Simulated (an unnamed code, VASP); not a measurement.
Two plane-wave programs on CdS

```
Cd S
1.0
     4.15000    0.00000    0.00000
    -2.07500    3.59401    0.00000
     0.00000    0.00000    6.93911
Cd S
2 2
Direct
  0.33333 0.66667 0.99897
  0.66667 0.33333 0.49897
  0.33333 0.66667 0.37603
  0.66667 0.33333 0.87603
```

Change from the starting cell: z stretched by +3 %, ions relaxed.

Alike in both runs: task relaxation of the atoms; functional PBE; k mesh 12 × 12 × 7; occupations fermi-dirac, width 0.02 eV; no spin polarisation.

|  | VASP | unnamed code |
| --- | --- | --- |
| version | VASP 6.6.1 | unnamed code |
| potentials or method | VASP PAW PBE potentials, release 64 (Cd, S) | plane-wave PAW, scalar-relativistic |
| plane-wave cutoff (eV) | 520 | 420 |
| valence electrons in the cell | 36 | 52 |

```tsv
	VASP	unnamed code	unnamed code less VASP
gap on the k mesh at the Fermi level, each at its own relaxed structure (eV)	1.07	1.07	-0.001
```

VASP's potentials hold 36 valence electrons a cell and the unnamed code's 52, so a difference there can come from the potentials and not from the codes. The unnamed code's warnings: stress scf threshold loose.

Time and hardware:

|  | VASP | unnamed code |
| --- | --- | --- |
| wall time | not given | 88 s |
| run on | 2 cores (one MPI rank each) | 1 thread |
| processor | Intel Xeon Platinum 8259CL (Skylake/Cascade Lake) | Intel Xeon at 2.5 GHz (Skylake/Cascade Lake) |
| launch command | `mpirun -np 2 vasp_std > vasp.out` | `dft run input.yaml --threads 1 --pin off --max-ram 3072MiB --backend cpu --events-out ev --progress --plain --runs-dir out` |

Each time is that of a single run on a host shared with other jobs, which can slow it. The unnamed code's time covers its whole relaxation, of 3 steps. The unnamed code was a development build.
